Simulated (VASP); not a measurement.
# Al2Cl (Fm-3m) in VASP: a series of runs, part 2 of 2

VASP 6.6.1. The steps go on from the part before.

### 3 Relaxation of cell and atoms, PBE

This run uses another cell than the first one, of 17.34 Å³/atom.

Contents of INCAR:

```
SYSTEM = Al2Cl
PREC = Accurate
ENCUT = 500
EDIFF = 1E-7
ISMEAR = 0
SIGMA = 0.1
LREAL = .FALSE.
LASPH = .TRUE.
NELM = 120
ALGO = Normal
ISIF = 3
LWAVE = .FALSE.
LCHARG = .FALSE.
GGA = PE
IBRION = 2
NSW = 90
EDIFFG = -0.04
GGA_COMPAT = .FALSE.
NELMIN = 4
```

Contents of KPOINTS:

```
regular mesh
0
G
  6 6 6
  0 0 0
```

Contents of POSCAR:

```
Al2Cl
1.0
    0.0000000000      2.9626210600      2.9626210600
    2.9626210600      0.0000000000      2.9626210600
    2.9626210600      2.9626210600      0.0000000000
Al Cl
2 1
Direct
    0.2500000000      0.2500000000      0.2500000000
    0.7500000000      0.7500000000      0.7500000000
    0.0000000000      0.0000000000      0.0000000000
```

Potentials or basis: VASP PAW PBE potentials, release 64 (Al, Cl).

The run is started by

```
> cat potpaw_PBE.64/Al/POTCAR potpaw_PBE.64/Cl/POTCAR > POTCAR
> mpirun -np 1 vasp_std > vasp.out
```

OUTCAR:

```text
SYSTEM = Al2Cl
   PREC = Accurate
   ENCUT = 500
   EDIFF = 1E-7
   ISMEAR = 0
   LREAL = .FALSE.
   LASPH = .TRUE.
   NELM = 120
   ISIF = 3
   GGA = PE
   IBRION = 2
   NSW = 90
   EDIFFG = -0.04
   NELMIN = 4

 ion  position               nearest neighbor table
   1  0.250  0.250  0.250-   3 2.57   3 2.57   3 2.57   3 2.57   2 2.96   2 2.96   2 2.96   2 2.96
                             2 2.96   2 2.96
   2  0.750  0.750  0.750-   3 2.57   3 2.57   3 2.57   3 2.57   1 2.96   1 2.96   1 2.96   1 2.96
                             1 2.96   1 2.96
   3  0.000  0.000  0.000-   2 2.57   2 2.57   2 2.57   1 2.57   2 2.57   1 2.57   1 2.57   1 2.57

  LATTYP: Found a face centered cubic cell.
 ALAT       =     5.9252421200

  Lattice vectors:

 A1 = (   0.0000000000,   2.9626210600,   2.9626210600)
 A2 = (   2.9626210600,   0.0000000000,   2.9626210600)
 A3 = (   2.9626210600,   2.9626210600,   0.0000000000)

Analysis of symmetry for initial positions (statically):
=====================================================================
 Subroutine PRICEL returns:
 Original cell was already a primitive cell.

 Routine SETGRP: Setting up the symmetry group for a
 face centered cubic supercell.

 Subroutine GETGRP returns: Found 48 space group operations
 (whereof 48 operations were pure point group operations)
 out of a pool of 48 trial point group operations.

The static configuration has the point symmetry O_h .

Analysis of symmetry for dynamics (positions and initial velocities):
=====================================================================
 Subroutine PRICEL returns:
 Original cell was already a primitive cell.

 Routine SETGRP: Setting up the symmetry group for a
 face centered cubic supercell.

 Subroutine GETGRP returns: Found 48 space group operations
 (whereof 48 operations were pure point group operations)
 out of a pool of 48 trial point group operations.

The dynamic configuration has the point symmetry O_h .

 Subroutine INISYM returns: Found 48 space group operations
 (whereof 48 operations are pure point group operations),
 and found     1 'primitive' translations

----------------------------------------------------------------------------------------

                                     Primitive cell

  volume of cell :      52.0066

  direct lattice vectors                    reciprocal lattice vectors
     0.000000000  2.962621060  2.962621060    -0.168769475  0.168769475  0.168769475
     2.962621060  0.000000000  2.962621060     0.168769475 -0.168769475  0.168769475
     2.962621060  2.962621060  0.000000000     0.168769475  0.168769475 -0.168769475

  length of vectors
     4.189778883  4.189778883  4.189778883     0.292317305  0.292317305  0.292317305

  position of ions in fractional coordinates (direct lattice)
     0.250000000  0.250000000  0.250000000
     0.750000000  0.750000000  0.750000000
     0.000000000  0.000000000  0.000000000

  ion indices of the primitive-cell ions
   primitive index   ion index
                 1           1
                 2           2
                 3           3

----------------------------------------------------------------------------------------

 KPOINTS: regular mesh

Automatic generation of k-mesh.
 Grid dimensions read from file:
 generate k-points for:    6    6    6

 Generating k-lattice:

  Cartesian coordinates                     Fractional coordinates (reciprocal lattice)
    -0.028128246  0.028128246  0.028128246     0.166666667  0.000000000  0.000000000
     0.028128246 -0.028128246  0.028128246     0.000000000  0.166666667  0.000000000
     0.028128246  0.028128246 -0.028128246     0.000000000  0.000000000  0.166666667

  Length of vectors
     0.048719551  0.048719551  0.048719551

  Shift w.r.t. Gamma in fractional coordinates (k-lattice)
     0.000000000  0.000000000  0.000000000

 Subroutine IBZKPT returns following result:
 ===========================================

 Found     16 irreducible k-points:

 Following reciprocal coordinates:
            Coordinates               Weight
  0.000000  0.000000  0.000000      1.000000
  0.166667  0.000000  0.000000      8.000000
  0.333333  0.000000  0.000000      8.000000
  0.500000  0.000000  0.000000      4.000000
  0.166667  0.166667  0.000000      6.000000
  0.333333  0.166667  0.000000     24.000000
[... 8 lines left out ...]
 -0.333333  0.333333  0.166667     24.000000
 -0.333333  0.500000  0.166667     12.000000
   k-points           NKPTS =     16   k-points in BZ     NKDIM =     16   number of bands    NBANDS=     10
   number of dos      NEDOS =    301   number of ions     NIONS =      3
   total plane-waves  NPLWV =  32768
   dimension x,y,z NGX =    32 NGY =   32 NGZ =   32
   dimension x,y,z NGXF=    64 NGYF=   64 NGZF=   64
   ions per type =               2   1
   NGX,Y,Z   is equivalent  to a cutoff of  12.70, 12.70, 12.70 a.u.
   NGXF,Y,Z  is equivalent  to a cutoff of  25.39, 25.39, 25.39 a.u.
 SYSTEM =  Al2Cl
   PREC   = accura    normal or accurate (medium, high low for compatibility)
   ISTART =      0    job   : 0-new  1-cont  2-samecut
   ICHARG =      2    charge: 1-file 2-atom 10-const
   ISPIN  =      1    spin polarized calculation?
   LNONCOLLINEAR =      F non collinear calculations
   LSORBIT =      F    spin-orbit coupling
   LASPH  =      T    aspherical Exc in radial PAW
   ENCUT  =  500.0 eV  36.75 Ry    6.06 a.u.   7.64  7.64  7.64*2*pi/ulx,y,z
   NELM   =    120;   NELMIN=  4; NELMDL= -5     # of ELM steps
   EDIFF  = 0.1E-06   stopping-criterion for ELM
   LREAL  =      F    real-space projection
   EDIFFG = -.4E-01   stopping-criterion for IOM
   NSW    =     90    number of steps for IOM
   IBRION =      2    ionic relax: 0-MD 1-quasi-New 2-CG
   NFREE  =      1    steps in history (QN), initial steepest desc. (CG)
   ISIF   =      3    stress and relaxation
   ISYM   =      2    0-nonsym 1-usesym 2-fastsym
   POTIM  = 0.5000    time-step for ionic-motion
   TEBEG  =    0.0;   TEEND  =   0.0 temperature during run
   PSTRESS=    0.0 pullay stress
   NELECT =      13.0000    total number of electrons
   NUPDOWN=      -1.0000    fix difference up-down
   EMIN   =  10.00;   EMAX   =-10.00  energy-range for DOS
   EFERMI =   0.00;   METHOD = LEGACY
   ISMEAR =     0;   SIGMA  =   0.10  broadening in eV -4-tet -1-fermi 0-gaus
   EFERMI_NEDOS =   21; number of points for ismear=-14 and -15
   IALGO  =     38    algorithm
   IMIX   =      4    mixing-type and parameters
     AMIX     =   0.40;   BMIX     =  1.00
     AMIX_MAG =   1.60;   BMIX_MAG =  1.00
  volume/ion in A,a.u.               =      17.34       116.99
  Fermi-wavevector in a.u.,A,eV,Ry     =   1.031264  1.948806 14.469869  1.063505
  Thomas-Fermi vector in A             =   2.165403
   LORBIT       =      0    0 simple, 1 ext, 2 COOP (PROOUT), +10 PAW based schemes
   GGA     = PE    functional components
   LHFCALC =     F    Hartree Fock is set to
   AEXX    =    0.0000 exact exchange contribution
   IVDW    =     0    specifies the selected vdW correction
   LEPSILON=     F    determine dielectric tensor
   LRPA    =     F    only Hartree local field effects (RPA)
 conjugate gradient relaxation of ions
 non-spin polarized calculation
 Gauss-broadening in eV      SIGMA  =   0.10
  energy-cutoff  :      500.00
  volume of cell :       52.01
 maximum number of plane-waves:      1363
 NGX is ok and might be reduce to    32
   NGX = 15   NGY = 15   NGZ = 15

--------------------------------------- Ionic step        1  -------------------------------------------

 number of electron      13.0000001 magnetization

 Free energy of the ion-electron system (eV)
  ---------------------------------------------------
  ext. energy  EPLUGINS =         0.00000000
  ---------------------------------------------------
  free energy    TOTEN  =        -6.26401876 eV

  energy without entropy =       -6.25499127  energy(sigma->0) =       -6.25950501

 E-fermi :   7.7044     XC(G=0): -10.1058

 val. band max:        7.6031590228   @ k =   0.5000   0.1667   0.0000
 cond. band min:       7.7474724664   @ k =  -0.3333   0.5000   0.1667
 fundamental gap:      0.1443134436
 Fermi energy:         7.7044116545

 k-point     1 :       0.0000    0.0000    0.0000
  band No.  band energies     occupation
      1     -11.1739      2.00000
      2       0.9773      2.00000
      3       0.9773      2.00000
      4       0.9773      2.00000
      5       1.8874      2.00000
      6       7.5613      1.95699
      7       7.5613      1.95699
      8       7.5613      1.95699
      9      10.2810      0.00000
     10      12.0317      0.00000
[... 301 lines left out ...]
  energy  without entropy=       -7.8165297442  energy(sigma->0) =       -7.81963177

--------------------------------------- Ionic step        4  -------------------------------------------

 number of electron      13.0000000 magnetization

 Free energy of the ion-electron system (eV)
  ---------------------------------------------------
  ext. energy  EPLUGINS =         0.00000000
  ---------------------------------------------------
  free energy    TOTEN  =        -7.83407723 eV

  energy without entropy =       -7.82794400  energy(sigma->0) =       -7.83101061

 E-fermi :   3.5967     XC(G=0):  -8.2221

 val. band max:        3.4709989082   @ k =   0.5000   0.3333   0.1667
 cond. band min:       3.6748851425   @ k =   0.5000   0.1667   0.0000
 fundamental gap:      0.2038862344
 Fermi energy:         3.5966864372

 k-point     1 :       0.0000    0.0000    0.0000
  band No.  band energies     occupation
      1     -12.9057      2.00000
      2      -2.2132      2.00000
      3      -1.2619      2.00000
      4      -1.2619      2.00000
      5      -1.2619      2.00000
      6       2.7183      2.00000
      7       3.8036      0.00343
      8       3.8036      0.00343
      9       3.8036      0.00343
     10       8.3270      0.00000
[... 223 lines left out ...]
  FREE ENERGIE OF THE ION-ELECTRON SYSTEM (eV)
  ---------------------------------------------------
  free  energy   TOTEN  =        -7.8340772297 eV

  energy  without entropy=       -7.8279439971  energy(sigma->0) =       -7.83101061

 reached required accuracy - stopping structural energy minimisation
```

OSZICAR:

```text
N       E                     dE             d eps       ncg     rms          rms(c)
DAV:   1     0.380814593277E+02    0.38081E+02   -0.49137E+03   320   0.988E+02
DAV:   2    -0.322720212976E+01   -0.41309E+02   -0.39577E+02   464   0.139E+02
DAV:   3    -0.622458722004E+01   -0.29974E+01   -0.28545E+01   378   0.391E+01
[... 46 lines left out ...]
DAV:   5    -0.783407282153E+01    0.30284E-03   -0.69437E-04   332   0.180E-01    0.574E-02
DAV:   6    -0.783407503377E+01   -0.22122E-05   -0.50504E-05   338   0.574E-02    0.303E-02
DAV:   7    -0.783407716205E+01   -0.21283E-05   -0.41053E-06   334   0.166E-02    0.744E-03
DAV:   8    -0.783407732799E+01   -0.16594E-06   -0.10937E-06   330   0.759E-03    0.257E-03
DAV:   9    -0.783407722974E+01    0.98251E-07   -0.12221E-07   170   0.253E-03
   4 F= -.78340772E+01 E0= -.78310106E+01  d E =-.157006E+01
```

CONTCAR:

```text
Al2Cl
   1.00000000000000
    -0.0000000000000000    3.4824857037604993    3.4824857037604993
     3.4824857037604988    0.0000000000000000    3.4824857037604993
     3.4824857037604988    3.4824857037604993   -0.0000000000000000
  Al              Cl
     2     1
Direct
     0.2500000000000000    0.2500000000000000    0.2500000000000000
     0.7500000000000000    0.7500000000000000    0.7500000000000000
     0.0000000000000000    0.0000000000000000    0.0000000000000000

  0.00000000E+00  0.00000000E+00  0.00000000E+00
  0.00000000E+00  0.00000000E+00  0.00000000E+00
  0.00000000E+00  0.00000000E+00  0.00000000E+00
```

It took 50 s on 1 thread of AMD EPYC 7R43 (Zen 3), shared host; peak memory 0.14 GiB.

What came out:

| Quantity | Value |
| --- | --- |
| Free energy | -7.8341 eV |
| Relaxed volume | 28.16 Å³/atom |
| Relaxed cell | a = 4.925 Å, b = 4.925 Å, c = 4.925 Å, α = 60.00°, β = 60.00°, γ = 60.00° |
| Space group after relaxing (to 0.1 Å) | Fm-3m (No. 225) |
| Energy gained by relaxing | 523.4 meV/atom |
| Ionic steps | 4 |
| Pressure after relaxing | -0.2 GPa |
| Band gap on the k mesh | zero (an odd number of electrons rules out a gap without spin polarisation) |

Step by step:
```
step  energy change (eV)  largest force (eV/Å)  pressure (GPa)  volume (Å³)
   1              0.0000                0.0000           20.89        52.01
   2             -1.3998                0.0000            4.80        70.94
   3             -1.5587                0.0000           -0.90        87.83
   4             -1.5701                0.0000           -0.16        84.47
```

Final structure:
```
Al Cl
1.0
     0.00000    3.48249    3.48249
     3.48249    0.00000    3.48249
     3.48249    3.48249    0.00000
Al Cl
2 1
Direct
  0.25000 0.25000 0.25000
  0.75000 0.75000 0.75000
  0.00000 0.00000 0.00000
```

Caveat: the volume moved by over 15 % at a fixed basis, so the end points are rough; an odd number of electrons without spin polarisation forces a metal; a magnetic or distorted state may lie lower.

The gap in the log of VASP goes by the Fermi energy; the results here count the filled bands.